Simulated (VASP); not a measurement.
# Ta (Im-3m) in VASP: relaxation of cell and atoms with PBEsol

Aim: the relaxation of cell and atoms of Ta with PBEsol.

Program: VASP 6.6.1. These are calculated values, not measurements. Logs are shortened: lines on timing, memory, paths and dates and some standing lists are left out, and cuts for length are marked.

## Step 1: The cell of the first run

The structure is cubic, space group Im-3m (No. 229). Conventional cell: a = 3.303 Å, b = 3.303 Å, c = 3.303 Å, α = 90.00°, β = 90.00°, γ = 90.00°. Within 3.8 Å of Ta (site symmetry m-3m) lie 14 Ta at 2.86 to 3.30 Å.

## Step 2: Relaxation of cell and atoms, PBEsol

Contents of INCAR:

```
SYSTEM = Ta
  PREC = Accurate
  ENCUT = 500
  EDIFF = 1E-7
  ISMEAR = -1
  SIGMA = 0.08
  LREAL = .FALSE.
  LASPH = .TRUE.
  NELM = 120
  ALGO = Normal
  ISIF = 3
  LWAVE = .FALSE.
  LCHARG = .FALSE.
  GGA = PS
  IBRION = 2
  NSW = 60
  EDIFFG = -0.005
  GGA_COMPAT = .FALSE.
  NELMIN = 4
```

Contents of KPOINTS:

```
regular mesh
0
G
  18 18 18
  0 0 0
```

Contents of POSCAR:

```
Ta
1.0
   -1.6515748661      1.6515748661      1.6515748661
    1.6515748661     -1.6515748661      1.6515748661
    1.6515748661      1.6515748661     -1.6515748661
Ta
1
Direct
    0.0000000000      0.0000000000      0.0000000000
```

Potentials or basis: VASP PAW PBE potentials, release 64 (Ta_pv).

Command:

```console
> cat potpaw_PBE.64/Ta_pv/POTCAR > POTCAR
> mpirun -np 1 vasp_std > vasp.out
```

OUTCAR:

```text
SYSTEM = Ta
   PREC = Accurate
   ENCUT = 500
   EDIFF = 1E-7
   ISMEAR = -1
   LREAL = .FALSE.
   LASPH = .TRUE.
   NELM = 120
   ISIF = 3
   GGA = PS
   IBRION = 2
   NSW = 60
   EDIFFG = -0.005
   NELMIN = 4

 ion  position               nearest neighbor table
   1  0.000  0.000  0.000-

  LATTYP: Found a body centered cubic cell.
 ALAT       =     3.3031497322

  Lattice vectors:

 A1 = (  -1.6515748661,   1.6515748661,   1.6515748661)
 A2 = (   1.6515748661,  -1.6515748661,   1.6515748661)
 A3 = (   1.6515748661,   1.6515748661,  -1.6515748661)

Analysis of symmetry for initial positions (statically):
=====================================================================
 Subroutine PRICEL returns:
 Original cell was already a primitive cell.

 Routine SETGRP: Setting up the symmetry group for a
 body centered cubic supercell.

 Subroutine GETGRP returns: Found 48 space group operations
 (whereof 48 operations were pure point group operations)
 out of a pool of 48 trial point group operations.

The static configuration has the point symmetry O_h .

Analysis of symmetry for dynamics (positions and initial velocities):
=====================================================================
 Subroutine PRICEL returns:
 Original cell was already a primitive cell.

 Routine SETGRP: Setting up the symmetry group for a
 body centered cubic supercell.

 Subroutine GETGRP returns: Found 48 space group operations
 (whereof 48 operations were pure point group operations)
 out of a pool of 48 trial point group operations.

The dynamic configuration has the point symmetry O_h .

 Subroutine INISYM returns: Found 48 space group operations
 (whereof 48 operations are pure point group operations),
 and found     1 'primitive' translations

----------------------------------------------------------------------------------------

                                     Primitive cell

  volume of cell :      18.0200

  direct lattice vectors                    reciprocal lattice vectors
    -1.651574866  1.651574866  1.651574866     0.000000000  0.302741347  0.302741347
     1.651574866 -1.651574866  1.651574866     0.302741347  0.000000000  0.302741347
     1.651574866  1.651574866 -1.651574866     0.302741347  0.302741347  0.000000000

  length of vectors
     2.860611581  2.860611581  2.860611581     0.428140919  0.428140919  0.428140919

  position of ions in fractional coordinates (direct lattice)
     0.000000000  0.000000000  0.000000000

  ion indices of the primitive-cell ions
   primitive index   ion index
                 1           1

----------------------------------------------------------------------------------------

 KPOINTS: regular mesh

Automatic generation of k-mesh.
 Grid dimensions read from file:
 generate k-points for:   18   18   18

 Generating k-lattice:

  Cartesian coordinates                     Fractional coordinates (reciprocal lattice)
     0.000000000  0.016818964  0.016818964     0.055555556  0.000000000  0.000000000
     0.016818964  0.000000000  0.016818964     0.000000000  0.055555556  0.000000000
     0.016818964  0.016818964  0.000000000     0.000000000  0.000000000  0.055555556

  Length of vectors
     0.023785607  0.023785607  0.023785607

  Shift w.r.t. Gamma in fractional coordinates (k-lattice)
     0.000000000  0.000000000  0.000000000

 Subroutine IBZKPT returns following result:
 ===========================================

 Found    195 irreducible k-points:

 Following reciprocal coordinates:
            Coordinates               Weight
  0.000000  0.000000  0.000000      1.000000
  0.055556  0.000000  0.000000     12.000000
  0.111111  0.000000  0.000000     12.000000
  0.166667  0.000000  0.000000     12.000000
  0.222222  0.000000  0.000000     12.000000
  0.277778  0.000000  0.000000     12.000000
[... 16 lines left out ...]
  0.333333  0.111111  0.000000     48.000000
  0.388889  0.111111  0.000000     48.000000
 [... further k-points ...]
   k-points           NKPTS =    195   k-points in BZ     NKDIM =    195   number of bands    NBANDS=      9
   number of dos      NEDOS =    301   number of ions     NIONS =      1
   total plane-waves  NPLWV =  13824
   dimension x,y,z NGX =    24 NGY =   24 NGZ =   24
   dimension x,y,z NGXF=    48 NGYF=   48 NGZF=   48
   ions per type =               1
   NGX,Y,Z   is equivalent  to a cutoff of  13.95, 13.95, 13.95 a.u.
   NGXF,Y,Z  is equivalent  to a cutoff of  27.90, 27.90, 27.90 a.u.
 SYSTEM =  Ta
   PREC   = accura    normal or accurate (medium, high low for compatibility)
   ISTART =      0    job   : 0-new  1-cont  2-samecut
   ICHARG =      2    charge: 1-file 2-atom 10-const
   ISPIN  =      1    spin polarized calculation?
   LNONCOLLINEAR =      F non collinear calculations
   LSORBIT =      F    spin-orbit coupling
   LASPH  =      T    aspherical Exc in radial PAW
   ENCUT  =  500.0 eV  36.75 Ry    6.06 a.u.   5.22  5.22  5.22*2*pi/ulx,y,z
   NELM   =    120;   NELMIN=  4; NELMDL= -5     # of ELM steps
   EDIFF  = 0.1E-06   stopping-criterion for ELM
   LREAL  =      F    real-space projection
   EDIFFG = -.5E-02   stopping-criterion for IOM
   NSW    =     60    number of steps for IOM
   IBRION =      2    ionic relax: 0-MD 1-quasi-New 2-CG
   NFREE  =      1    steps in history (QN), initial steepest desc. (CG)
   ISIF   =      3    stress and relaxation
   ISYM   =      2    0-nonsym 1-usesym 2-fastsym
   POTIM  = 0.5000    time-step for ionic-motion
   TEBEG  =    0.0;   TEEND  =   0.0 temperature during run
   PSTRESS=    0.0 pullay stress
   NELECT =      11.0000    total number of electrons
   NUPDOWN=      -1.0000    fix difference up-down
   EMIN   =  10.00;   EMAX   =-10.00  energy-range for DOS
   EFERMI =   0.00;   METHOD = LEGACY
   ISMEAR =    -1;   SIGMA  =   0.08  broadening in eV -4-tet -1-fermi 0-gaus
   EFERMI_NEDOS =   21; number of points for ismear=-14 and -15
   IALGO  =     38    algorithm
   IMIX   =      4    mixing-type and parameters
     AMIX     =   0.40;   BMIX     =  1.00
     AMIX_MAG =   1.60;   BMIX_MAG =  1.00
  volume/ion in A,a.u.               =      18.02       121.60
  Fermi-wavevector in a.u.,A,eV,Ry     =   1.388740  2.624337 26.240162  1.928597
  Thomas-Fermi vector in A             =   2.512837
   LORBIT       =      0    0 simple, 1 ext, 2 COOP (PROOUT), +10 PAW based schemes
   GGA     = PS    functional components
   LHFCALC =     F    Hartree Fock is set to
   AEXX    =    0.0000 exact exchange contribution
   IVDW    =     0    specifies the selected vdW correction
   LEPSILON=     F    determine dielectric tensor
   LRPA    =     F    only Hartree local field effects (RPA)
 conjugate gradient relaxation of ions
 non-spin polarized calculation
  energy-cutoff  :      500.00
  volume of cell :       18.02
 maximum number of plane-waves:       470
 NGX is ok and might be reduce to    24

--------------------------------------- Ionic step        1  -------------------------------------------

 number of electron      11.0000002 magnetization

 Free energy of the ion-electron system (eV)
  ---------------------------------------------------
  ext. energy  EPLUGINS =         0.00000000
  ---------------------------------------------------
  free energy    TOTEN  =       -12.56121520 eV

  energy without entropy =      -12.53389389  energy(sigma->0) =      -12.54755455

------------------------ aborting loop because EDIFF is reached ----------------------------------------

  FORCE on cell =-STRESS in cart. coord.  units (eV):
  Direction    XX          YY          ZZ          XY          YZ          ZX
  --------------------------------------------------------------------------------------
  -------------------------------------------------------------------------------------
  Total       -0.4301576     -0.4301576     -0.4301576      0.0000000      0.0000000      0.0000000
  in kB      -38.2457658    -38.2457658    -38.2457658      0.0000000      0.0000000      0.0000000
  external PRESSURE =     -38.2457658 kB  Pullay stress =       0.0000000 kB

 VOLUME and BASIS-vectors are now :
 -----------------------------------------------------------------------------
  energy-cutoff  :      500.00
  volume of cell :       18.02
      direct lattice vectors                 reciprocal lattice vectors
    -1.651574866  1.651574866  1.651574866     0.000000000  0.302741347  0.302741347
     1.651574866 -1.651574866  1.651574866     0.302741347  0.000000000  0.302741347
     1.651574866  1.651574866 -1.651574866     0.302741347  0.302741347  0.000000000
[... 71 lines left out ...]
 POSITION                                       TOTAL-FORCE (eV/Angst)
 -----------------------------------------------------------------------------------
      0.00000      0.00000      0.00000         0.000000      0.000000      0.000000
 -----------------------------------------------------------------------------------
    total drift:                                0.000000     -0.000000     -0.000000

  FREE ENERGIE OF THE ION-ELECTRON SYSTEM (eV)
  ---------------------------------------------------
  free  energy   TOTEN  =       -12.5653466320 eV

  energy  without entropy=      -12.5388066022  energy(sigma->0) =      -12.55207662

--------------------------------------- Ionic step        4  -------------------------------------------

 number of electron      11.0000002 magnetization

 Free energy of the ion-electron system (eV)
  ---------------------------------------------------
  ext. energy  EPLUGINS =         0.00000000
  ---------------------------------------------------
  free energy    TOTEN  =       -12.56534751 eV

  energy without entropy =      -12.53882323  energy(sigma->0) =      -12.55208537

 E-fermi :   5.4799     XC(G=0): -12.8241

 val. band max:        5.4656360964   @ k =   0.1111   0.0556   0.0556
 cond. band min:       5.4810636926   @ k =  -0.2778   0.3889   0.1111
 fundamental gap:      0.0154275963
 Fermi energy:         5.4799435238

 k-point     1 :       0.0000    0.0000    0.0000
  band No.  band energies     occupation
      1     -27.4753      2.00000
      2     -27.4753      2.00000
      3     -27.4753      2.00000
      4      -2.5288      2.00000
      5       6.1935      0.00027
      6       6.1935      0.00027
      7       6.1935      0.00027
      8       9.5304      0.00000
      9       9.5304      0.00000

 k-point     2 :       0.0556    0.0000    0.0000
  band No.  band energies     occupation
      1     -27.5168      2.00000
      2     -27.4880      2.00000
      3     -27.4756      2.00000
      4      -2.3867      2.00000
      5       6.1004      0.00086
      6       6.1677      0.00037
      7       6.3326      0.00005
      8       9.3761      0.00000
      9       9.5303      0.00000
[... 253 lines left out ...]
 k-point    24 :       0.3889    0.1111    0.0000
  band No.  band energies     occupation
      1     -28.6532      2.00000
      2     -27.9143      2.00000
      3     -27.5391      2.00000
      4       1.4067      2.00000
      5       3.9911      2.00000
      6       6.1964      0.00026
      7       9.2872      0.00000
      8      10.6196      0.00000
      9      13.5639      0.00000

 [... further k-points ...]

------------------------ aborting loop because EDIFF is reached ----------------------------------------

  FORCE on cell =-STRESS in cart. coord.  units (eV):
  Direction    XX          YY          ZZ          XY          YZ          ZX
  --------------------------------------------------------------------------------------
  -------------------------------------------------------------------------------------
  Total        0.0025664      0.0025664      0.0025664     -0.0000000      0.0000000     -0.0000000
  in kB        0.2325956      0.2325956      0.2325956     -0.0000000      0.0000000     -0.0000000
  external PRESSURE =       0.2325956 kB  Pullay stress =       0.0000000 kB

 VOLUME and BASIS-vectors are now :
 -----------------------------------------------------------------------------
  energy-cutoff  :      500.00
  volume of cell :       17.68
      direct lattice vectors                 reciprocal lattice vectors
    -1.641052045  1.641052045  1.641052045     0.000000000  0.304682598  0.304682598
     1.641052045 -1.641052045  1.641052045     0.304682598  0.000000000  0.304682598
     1.641052045  1.641052045 -1.641052045     0.304682598  0.304682598  0.000000000

 POSITION                                       TOTAL-FORCE (eV/Angst)
 -----------------------------------------------------------------------------------
      1.64105      1.64105      1.64105         0.000000      0.000000     -0.000000
 -----------------------------------------------------------------------------------
    total drift:                               -0.000000     -0.000000      0.000000

  FREE ENERGIE OF THE ION-ELECTRON SYSTEM (eV)
  ---------------------------------------------------
  free  energy   TOTEN  =       -12.5653475125 eV

  energy  without entropy=      -12.5388232332  energy(sigma->0) =      -12.55208537

 reached required accuracy - stopping structural energy minimisation
```

Run time: 47 s. Hardware: 1 thread of Intel Xeon (Emerald Rapids), shared host; peak memory 0.17 GiB.

Results:

- Free energy: -12.5653 eV
- Relaxed volume: 17.68 Å³/atom
- Relaxed cell: a = 2.842 Å, b = 2.842 Å, c = 2.842 Å, α = 109.47°, β = 109.47°, γ = 109.47°
- Space group after relaxing (to 0.1 Å): Im-3m (No. 229)
- Energy gained by relaxing: 4.1 meV/atom
- Ionic steps: 4
- Pressure after relaxing: 0.0 GPa
- Band gap on the k mesh: zero (an odd number of electrons rules out a gap without spin polarisation)

The path:
| step | energy change (eV) | largest force (eV/Å) | pressure (GPa) | volume (Å³) |
| --- | --- | --- | --- | --- |
| 1 | 0.0000 | 0.0000 | -3.82 | 18.02 |
| 2 | 0.0185 | 0.0000 | 9.94 | 16.92 |
| 3 | -0.0041 | 0.0000 | -0.06 | 17.68 |
| 4 | -0.0041 | 0.0000 | 0.02 | 17.68 |

Final structure:
```yaml
crystal:
  lattice:
    - [-1.64105, 1.64105, 1.64105]
    - [1.64105, -1.64105, 1.64105]
    - [1.64105, 1.64105, -1.64105]
  atoms:
    - { symbol: Ta, position: [0.00000, 0.00000, 0.00000] }
```

Caveat: the PAW data sets were made with another functional, which shifts forces and pressure a little; spin-orbit coupling is left out, which moves the levels of the heavy elements.
